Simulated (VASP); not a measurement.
## Al: electric field gradients with PBE

Crystal: Al.

```xyz
1
Lattice="-0.0606 1.9895 1.9895 1.9895 -0.0606 1.9895 1.9895 1.9895 -0.0606" Properties=species:S:1:pos:R:3 pbc="T T T"
Al    0.0000    0.0000    0.0000
```

This cell differs from its parent crystal: equal xy, yz and zx shear strains of -3 %.

```json
{
  "Program": "VASP 6.6.1",
  "Task": "electric field gradients",
  "Functional": "PBE",
  "Potentials or basis": "VASP PAW PBE potentials, release 64 (Al)",
  "Cutoff": "400 eV",
  "k mesh": "17 × 17 × 17",
  "Occupations": "fermi-dirac, width 0.05 eV",
  "Spin": "no spin polarisation",
  "Dipole correction": "no",
  "Further INCAR settings": "ALGO = Normal; EDIFF = 1e-08; NBANDS = 8"
}
```

The pressure is 0.2 GPa and the band gap on the k mesh is zero (an odd number of electrons rules out a gap without spin polarisation). The largest electric field gradient by atom is Al -5.4 V/Å².

Stress tensor (GPa, compression positive):
```
0.24 1.17 1.17
1.17 0.24 1.17
1.17 1.17 0.24
```

Levels at points of the mesh, in eV from the Fermi level:
```csv
k point,band 1,band 2,band 3,band 4,band 5
"(0.00, 0.00, 0.00)",-11.16,12.14,12.14,13.55,13.62
```

Electric field gradients, principal values (V/Å²):
```
atom  least  middle  greatest (by size)
1 Al  2.701   2.701              -5.402
```

It took 46 s on 1 thread of Intel(R) Xeon(R) Platinum 8375C CPU @ 2.90GHz (Ice Lake) (shared host), peak memory 0.14 GiB.

Caveat: the cell differs from its parent crystal (equal xy, yz and zx shear strains of -3 %); without QUAD_EFG the Cq values of the log hold for a quadrupole moment of 1 mb, not for the nuclei.
